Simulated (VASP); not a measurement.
Here is a VASP 6.6.1 calculation.

INCAR

```
SYSTEM = Ca2SeS
  ALGO = Normal
  EDIFF = 1E-6
  ENCUT = 400
  GGA = PE
  GGA_COMPAT = .FALSE.
  ISIF = 2
  ISMEAR = 0
  LASPH = .TRUE.
  LCHARG = .TRUE.
  LELF = .TRUE.
  LREAL = .FALSE.
  LVHAR = .TRUE.
  LWAVE = .FALSE.
  NBANDS = 42
  NELM = 120
  PREC = Accurate
  SIGMA = 0.03
```

The input KPOINTS:

```
k-points
0
G
  6 6 2
  0 0 0
```

Contents of POSCAR:

```
Ca2SeS
1.0
    4.0387322467      0.0000000000      0.0000000000
    0.0000000000      4.0387322467      0.0000000000
    0.0000000000      0.0000000000     11.7618633072
Ca S Se
4 2 2
Direct
    0.0000000000      0.0000000000      0.0028621190
    0.5000000000      0.5000000000      0.2421840256
    0.0000000000      0.0000000000      0.4912271125
    0.5000000000      0.5000000000      0.7538190321
    0.5000000000      0.5000000000      0.0000609260
    0.0000000000      0.0000000000      0.2449852186
    0.5000000000      0.5000000000      0.4956525712
    0.0000000000      0.0000000000      0.7493935734
```

Potentials or basis: VASP PAW PBE potentials, release 64 (Ca_sv, S, Se).

Command:

```sh
$ cat potpaw_PBE.64/Ca_sv/POTCAR potpaw_PBE.64/S/POTCAR potpaw_PBE.64/Se/POTCAR > POTCAR
$ mpirun -np 1 vasp_std > vasp.out
```

(1) Predict the band gap on the k mesh.

(2) What does it give for the pressure?

## Answers

(1) 2.03 eV (least direct gap 2.04 eV).

(2) 2.4 GPa.

The PBE single point behind this (8 atoms in its input) needed 4 min of wall time on one MPI rank of Intel Xeon 8259CL. The host was shared with other jobs, which can slow a run.
